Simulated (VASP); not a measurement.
# InSb (Imm2) in VASP: single point with HSE06

Aim: the single point of InSb with HSE06.

All numbers are computed with VASP 6.6.1; they aren't measurements. Logs are shortened: lines on timing, memory, paths and dates and some standing lists are left out, and cuts for length are marked.

## 1. The cell of the first run

The structure is orthorhombic, space group Imm2 (No. 44). Conventional cell: a = 4.564 Å, b = 4.612 Å, c = 6.553 Å, α = 90.00°, β = 90.00°, γ = 90.00°. Within 3.7 Å of In (site symmetry mm2) lie 4 Sb at 2.82 Å. Sb (site symmetry mm2) has 4 In at 2.82 Å within 3.7 Å.

## 2. Single point, HSE06

POSCAR reads:

```
InSb
1.0
   -0.0166962996      3.2442842632      3.2764595878
    3.2442842632     -0.0166962996      3.2764595878
    3.2275879637      3.2275879637      0.0000000000
In Sb
1 1
Direct
   -0.0008821845     -0.0008821845      0.0008821845
    0.2508821845      0.2508821845      0.2491178155
```

INCAR.step1 reads:

```
PREC = Accurate
ENCUT = 400
EDIFF = 1E-5
ISMEAR = 0
SIGMA = 0.01
LREAL = False
LASPH = True
NELM = 120
ALGO = Normal
ISIF = 2
LWAVE = True
LCHARG = False
GGA = PE
NBANDS = 16
GGA_COMPAT = False
```

INCAR.step2 reads:

```
PREC = Accurate
ENCUT = 400
EDIFF = 1E-6
ISMEAR = 0
SIGMA = 0.01
LREAL = False
LASPH = True
NELM = 120
ALGO = Normal
ISIF = 2
LWAVE = False
LCHARG = False
GGA = PE
LHFCALC = True
HFSCREEN = 0.2079
PRECFOCK = Normal
ISTART = 1
NBANDS = 16
GGA_COMPAT = False
```

KPOINTS reads:

```
Automatic mesh
0
Gamma
  4 4 4
```

Potentials or basis: VASP PAW PBE potentials, release 64 (In_d, Sb).

On the command line:

```
> cat potpaw_PBE.64/In_d/POTCAR potpaw_PBE.64/Sb/POTCAR > POTCAR
> cp INCAR.step1 INCAR
> mpirun -np 1 vasp_std > vasp.out
> cp INCAR.step2 INCAR
> mpirun -np 1 vasp_std > vasp.out
```

OUTCAR:

```text
PREC = Accurate
   ENCUT = 400
   EDIFF = 1E-6
   ISMEAR = 0
   LREAL = False
   LASPH = True
   NELM = 120
   ISIF = 2
   GGA = PE
   LHFCALC = True
   HFSCREEN = 0.2079
   PRECFOCK = Normal
   ISTART = 1

 ion  position               nearest neighbor table
   1  0.999  0.999  0.001-   2 2.82   2 2.82   2 2.82   2 2.82
   2  0.251  0.251  0.249-   1 2.82   1 2.82   1 2.82   1 2.82

  LATTYP: Found a body centered orthorhombic cell.
 ALAT       =     4.5644986720
 B/A-ratio  =     1.0103459920
 C/A-ratio  =     1.4356273594

  Lattice vectors:

 A1 = (   0.0166962996,  -3.2442842632,  -3.2764595878)
 A2 = (  -0.0166962995,   3.2442842633,  -3.2764595878)
 A3 = (   3.2442842632,  -0.0166962996,   3.2764595878)

Analysis of symmetry for initial positions (statically):
=====================================================================
 Subroutine PRICEL returns:
 Original cell was already a primitive cell.

 Routine SETGRP: Setting up the symmetry group for a
 body centered orthorhombic supercell.

 Subroutine GETGRP returns: Found  4 space group operations
 (whereof  4 operations were pure point group operations)
 out of a pool of  8 trial point group operations.

The static configuration has the point symmetry C_2v.

Analysis of symmetry for dynamics (positions and initial velocities):
=====================================================================
 Subroutine PRICEL returns:
 Original cell was already a primitive cell.

 Routine SETGRP: Setting up the symmetry group for a
 body centered orthorhombic supercell.

 Subroutine GETGRP returns: Found  4 space group operations
 (whereof  4 operations were pure point group operations)
 out of a pool of  8 trial point group operations.

The dynamic configuration has the point symmetry C_2v.

 Subroutine INISYM returns: Found  4 space group operations
 (whereof  4 operations are pure point group operations),
 and found     1 'primitive' translations

----------------------------------------------------------------------------------------

                                     Primitive cell

  volume of cell :      68.9701

  direct lattice vectors                    reciprocal lattice vectors
    -0.016696300  3.244284263  3.276459588    -0.153328114  0.153328114  0.152603744
     3.244284263 -0.016696300  3.276459588     0.153328114 -0.153328114  0.152603744
     3.227587964  3.227587964  0.000000000     0.154914446  0.154914446 -0.152603744

  length of vectors
     4.610948555  4.610948555  4.564498672     0.265154528  0.265154528  0.266992272

  position of ions in fractional coordinates (direct lattice)
     0.999117816  0.999117816  0.000882184
     0.250882184  0.250882184  0.249117815

  ion indices of the primitive-cell ions
   primitive index   ion index
                 1           1
                 2           2

----------------------------------------------------------------------------------------

 KPOINTS: Automatic mesh

Automatic generation of k-mesh.
 Grid dimensions read from file:
 generate k-points for:    4    4    4

 Generating k-lattice:

  Cartesian coordinates                     Fractional coordinates (reciprocal lattice)
    -0.038332029  0.038332029  0.038150936     0.250000000  0.000000000  0.000000000
     0.038332029 -0.038332029  0.038150936     0.000000000  0.250000000  0.000000000
     0.038728611  0.038728611 -0.038150936    -0.000000000 -0.000000000  0.250000000

  Length of vectors
     0.066288632  0.066288632  0.066748068

  Shift w.r.t. Gamma in fractional coordinates (k-lattice)
     0.000000000  0.000000000  0.000000000

 Subroutine IBZKPT returns following result:
 ===========================================

 Found     18 irreducible k-points:

 Following reciprocal coordinates:
            Coordinates               Weight
  0.000000  0.000000  0.000000      1.000000
  0.250000  0.000000  0.000000      4.000000
  0.500000  0.000000  0.000000      2.000000
  0.250000  0.250000  0.000000      2.000000
  0.500000  0.250000  0.000000      4.000000
 -0.250000  0.250000  0.000000      2.000000
[... 10 lines left out ...]
  0.250000  0.250000  0.500000      2.000000
 -0.250000  0.250000  0.500000      2.000000
   k-points           NKPTS =     18   k-points in BZ     NKDIM =     64   number of bands    NBANDS=     16
   number of dos      NEDOS =    301   number of ions     NIONS =      2
   total plane-waves  NPLWV =  27000
   dimension x,y,z NGX =    30 NGY =   30 NGZ =   30
   dimension x,y,z NGXF=    60 NGYF=   60 NGZF=   60
   ions per type =               1   1
   NGX,Y,Z   is equivalent  to a cutoff of  10.82, 10.82, 10.93 a.u.
   NGXF,Y,Z  is equivalent  to a cutoff of  21.63, 21.63, 21.85 a.u.
 SYSTEM =  unknown system
   PREC   = accura    normal or accurate (medium, high low for compatibility)
   ISTART =      1    job   : 0-new  1-cont  2-samecut
   ICHARG =      0    charge: 1-file 2-atom 10-const
   ISPIN  =      1    spin polarized calculation?
   LNONCOLLINEAR =      F non collinear calculations
   LSORBIT =      F    spin-orbit coupling
   LASPH  =      T    aspherical Exc in radial PAW
   ENCUT  =  400.0 eV  29.40 Ry    5.42 a.u.   7.52  7.52  7.44*2*pi/ulx,y,z
   NELM   =    120;   NELMIN=  2; NELMDL=  0     # of ELM steps
   EDIFF  = 0.1E-05   stopping-criterion for ELM
   LREAL  =      F    real-space projection
   EDIFFG = 0.1E-04   stopping-criterion for IOM
   NSW    =      0    number of steps for IOM
   IBRION =     -1    ionic relax: 0-MD 1-quasi-New 2-CG
   NFREE  =      0    steps in history (QN), initial steepest desc. (CG)
   ISIF   =      2    stress and relaxation
   ISYM   =      3    0-nonsym 1-usesym 2-fastsym
   POTIM  = 0.5000    time-step for ionic-motion
   TEBEG  =    0.0;   TEEND  =   0.0 temperature during run
   PSTRESS=    0.0 pullay stress
   NELECT =      18.0000    total number of electrons
   NUPDOWN=      -1.0000    fix difference up-down
   EMIN   =  10.00;   EMAX   =-10.00  energy-range for DOS
   EFERMI =   0.00;   METHOD = LEGACY
   ISMEAR =     0;   SIGMA  =   0.01  broadening in eV -4-tet -1-fermi 0-gaus
   EFERMI_NEDOS =   21; number of points for ismear=-14 and -15
   IALGO  =     38    algorithm
   IMIX   =      1    mixing-type and parameters
     AMIX     =   0.40;   BMIX     =  1.00
     AMIX_MAG =   1.60;   BMIX_MAG =  1.00
  volume/ion in A,a.u.               =      34.49       232.72
  Fermi-wavevector in a.u.,A,eV,Ry     =   1.046193  1.977019 14.891856  1.094521
  Thomas-Fermi vector in A             =   2.181021
   LORBIT       =      0    0 simple, 1 ext, 2 COOP (PROOUT), +10 PAW based schemes
   GGA     = PE    functional components
   LHFCALC =     T    Hartree Fock is set to
   PRECFOCK=normal    Normal, Fast or Accurate (Low or Medium for compatibility)
   ENCUT4O =  -1.0   cutoff for four orbital integrals eV
   NKREDX  =     1    reduce k-point grid by
   NKREDY  =     1    reduce k-point grid by
   NKREDZ  =     1    reduce k-point grid by
   AEXX    =    0.2500 exact exchange contribution
   HFSCREEN=    0.2079 screening length (either q_TF or 0.3 A-1)
   HFSCREENC=   0.2079 screening length for correlation (either q_TF or 0.3 A-1)
   ENCUTFOCK=  -1.0 apply spherical cutoff to Coloumb kernel
   IVDW    =     0    specifies the selected vdW correction
   LEPSILON=     F    determine dielectric tensor
   LRPA    =     F    only Hartree local field effects (RPA)
 non-spin polarized calculation
 Gauss-broadening in eV      SIGMA  =   0.01
  energy-cutoff  :      400.00
  volume of cell :       68.97
 maximum number of plane-waves:      1271
  NGX = 24; NGY = 24; NGZ = 24

 number of electron      18.0000011 magnetization

 Free energy of the ion-electron system (eV)
  ---------------------------------------------------
  ext. energy  EPLUGINS =         0.00000000
  ---------------------------------------------------
  free energy    TOTEN  =        -8.33795771 eV

  energy without entropy =       -8.33795771  energy(sigma->0) =       -8.33795771

 E-fermi :   4.7084     XC(G=0):  -7.1993

 val. band max:        4.6267935382   @ k =   0.0000   0.0000   0.0000
 cond. band min:       5.0370351356   @ k =   0.0000   0.0000   0.0000
 fundamental gap:      0.4102415974
 Fermi energy:         4.7083564024

 k-point     1 :       0.0000    0.0000    0.0000
  band No.  band energies     occupation
      1     -11.7988      2.00000
      2     -11.7965      2.00000
      3     -11.7960      2.00000
      4     -11.7117      2.00000
      5     -11.7096      2.00000
      6      -7.0417      2.00000
[... 8 lines left out ...]
     15      13.5735      0.00000
     16      13.7299      0.00000

 k-point     2 :       0.2500    0.0000    0.0000
  band No.  band energies     occupation
      1     -11.8153      2.00000
      2     -11.7878      2.00000
      3     -11.7867      2.00000
      4     -11.7120      2.00000
      5     -11.7097      2.00000
      6      -6.4639      2.00000
[... 8 lines left out ...]
     15      12.6081      0.00000
     16      12.7149      0.00000

 k-point     3 :       0.5000    0.0000    0.0000
  band No.  band energies     occupation
      1     -11.8334      2.00000
      2     -11.7794      2.00000
      3     -11.7785      2.00000
      4     -11.7104      2.00000
      5     -11.7081      2.00000
      6      -5.5750      2.00000
[... 8 lines left out ...]
     15      14.6603      0.00000
     16      14.7208      0.00000

 k-point     4 :       0.2500    0.2500    0.0000
  band No.  band energies     occupation
      1     -11.8340      2.00000
      2     -11.7760      2.00000
      3     -11.7749      2.00000
      4     -11.7171      2.00000
      5     -11.7078      2.00000
      6      -6.2605      2.00000
[... 8 lines left out ...]
     15      14.2812      0.00000
     16      14.3831      0.00000

 k-point     5 :       0.5000    0.2500    0.0000
  band No.  band energies     occupation
      1     -11.8480      2.00000
      2     -11.7679      2.00000
      3     -11.7660      2.00000
      4     -11.7174      2.00000
      5     -11.7079      2.00000
      6      -5.3103      2.00000
[... 8 lines left out ...]
     15      14.9457      0.00000
     16      15.1942      0.00000

 k-point     6 :      -0.2500    0.2500    0.0000
  band No.  band energies     occupation
      1     -11.8353      2.00000
      2     -11.7753      2.00000
      3     -11.7748      2.00000
      4     -11.7136      2.00000
      5     -11.7100      2.00000
      6      -5.6629      2.00000
[... 8 lines left out ...]
     15      13.6640      0.00000
     16      15.2831      0.00000
[... 153 lines left out ...]
 k-point    15 :       0.2500    0.0000    0.5000
  band No.  band energies     occupation
      1     -11.8487      2.00000
      2     -11.7687      2.00000
      3     -11.7661      2.00000
      4     -11.7198      2.00000
      5     -11.7054      2.00000
      6      -5.2782      2.00000
[... 8 lines left out ...]
     15      14.9650      0.00000
     16      15.2455      0.00000

 k-point    16 :       0.5000    0.0000    0.5000
  band No.  band energies     occupation
      1     -11.8656      2.00000
      2     -11.7548      2.00000
      3     -11.7548      2.00000
      4     -11.7295      2.00000
      5     -11.7015      2.00000
      6      -4.8793      2.00000
[... 8 lines left out ...]
     15      15.6566      0.00000
     16      16.0185      0.00000

 k-point    17 :       0.2500    0.2500    0.5000
  band No.  band energies     occupation
      1     -11.8376      2.00000
      2     -11.7754      2.00000
      3     -11.7742      2.00000
      4     -11.7142      2.00000
      5     -11.7090      2.00000
      6      -5.6310      2.00000
[... 8 lines left out ...]
     15      13.8793      0.00000
     16      15.3389      0.00000

 k-point    18 :      -0.2500    0.2500    0.5000
  band No.  band energies     occupation
      1     -11.8535      2.00000
      2     -11.7685      2.00000
      3     -11.7573      2.00000
      4     -11.7209      2.00000
      5     -11.7069      2.00000
      6      -4.8437      2.00000
[... 8 lines left out ...]
     15      15.3869      0.00000
     16      16.1036      0.00000

------------------------ aborting loop because EDIFF is reached ----------------------------------------

  FORCE on cell =-STRESS in cart. coord.  units (eV):
  Direction    XX          YY          ZZ          XY          YZ          ZX
  --------------------------------------------------------------------------------------
  -------------------------------------------------------------------------------------
  Total        0.2229691      0.2229691      0.0726499      0.1305547     -0.0000000     -0.0000000
  in kB        5.1795753      5.1795753      1.6876589      3.0327864     -0.0000000     -0.0000000
  external PRESSURE =       4.0156032 kB  Pullay stress =       0.0000000 kB

 VOLUME and BASIS-vectors are now :
 -----------------------------------------------------------------------------
  energy-cutoff  :      400.00
  volume of cell :       68.97
      direct lattice vectors                 reciprocal lattice vectors
    -0.016696300  3.244284263  3.276459588    -0.153328114  0.153328114  0.152603744
     3.244284263 -0.016696300  3.276459588     0.153328114 -0.153328114  0.152603744
     3.227587964  3.227587964  0.000000000     0.154914446  0.154914446 -0.152603744

 POSITION                                       TOTAL-FORCE (eV/Angst)
 -----------------------------------------------------------------------------------
      3.22759      3.22759      6.54714        -0.000000     -0.000000      0.009892
      1.61379      1.61379      1.64401         0.000000      0.000000     -0.009892
 -----------------------------------------------------------------------------------
    total drift:                               -0.000005      0.000016      0.000248

  FREE ENERGIE OF THE ION-ELECTRON SYSTEM (eV)
  ---------------------------------------------------
  free  energy   TOTEN  =        -8.3379577080 eV

  energy  without entropy=       -8.3379577080  energy(sigma->0) =       -8.33795771
```

Wall time 13 min (1 thread of Oxide Virtual Turin-like, shared host); peak memory 0.26 GiB.

What came out:

```
Free energy            : -8.3380 eV
Pressure               : 0.4 GPa
Largest force          : 0.010 eV/Å
Band gap on the k mesh : 0.41 eV
```

Forces on the atoms (eV/Å):
```
In   0.000  0.000  0.010
Sb   0.000  0.000 -0.010
```

Stress tensor (GPa, compression positive):
```
0.52 0.30 0.00
0.30 0.52 0.00
0.00 0.00 0.17
```

Caveat: the PAW data sets were made with another functional, which shifts forces and pressure a little; spin-orbit coupling is left out, which moves the levels of the heavy elements.
